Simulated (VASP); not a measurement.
## Ir: single point with PBEsol

Crystal: Ir.

```
Ir
1.0
     2.75138    0.00000    0.00000
    -1.37569    2.38276    0.00000
     0.00000    0.00000    4.46229
Ir
2
Cartesian
  1.3757 0.7943 3.3467
  0.0000 1.5885 1.1156
```

This isn't the form of Ir at room conditions, which is fcc.

| Quantity | Value |
| --- | --- |
| Program | VASP 6.6.1 |
| Task | single point |
| Functional | PBEsol |
| Potentials or basis | VASP PAW PBE potentials, release 64 (Ir) |
| Cutoff | 500 eV |
| k mesh | 11 × 11 × 6 |
| Occupations | fermi-dirac, width 0.15 eV |
| Spin | no spin polarisation |
| Dipole correction | no |
| Further INCAR settings | ALGO = Normal; EDIFF = 1e-06; NBANDS = 16 |

| Quantity | Value |
| --- | --- |
| Pressure | -10.8 GPa |
| Band gap on the k mesh | zero (bands 9 and 10 overlap by 3.09 eV) |

Stress tensor (GPa, compression positive):
```
-10.42   0.00   0.00
  0.00 -10.42   0.00
  0.00   0.00 -11.50
```

Levels at points of the mesh, in eV from the Fermi level:
```tsv
k point	band 7	band 8	band 9	band 10	band 11	band 12
(0.00, 0.00, 0.00)	-3.02	-2.25	-2.25	-0.77	0.29	0.29
(0.00, 0.00, 0.50)	-3.76	-3.76	-0.43	-0.43	-0.43	-0.43
```

Run time: 18 s on 1 thread of Intel(R) Xeon(R) Platinum 8259CL CPU @ 2.50GHz (Skylake/Cascade Lake) (shared host), peak memory 0.15 GiB.

Caveat: the cell stands under tension; the PAW data sets were made with another functional, which shifts forces and pressure a little; spin-orbit coupling is left out, which moves the levels of the heavy elements.
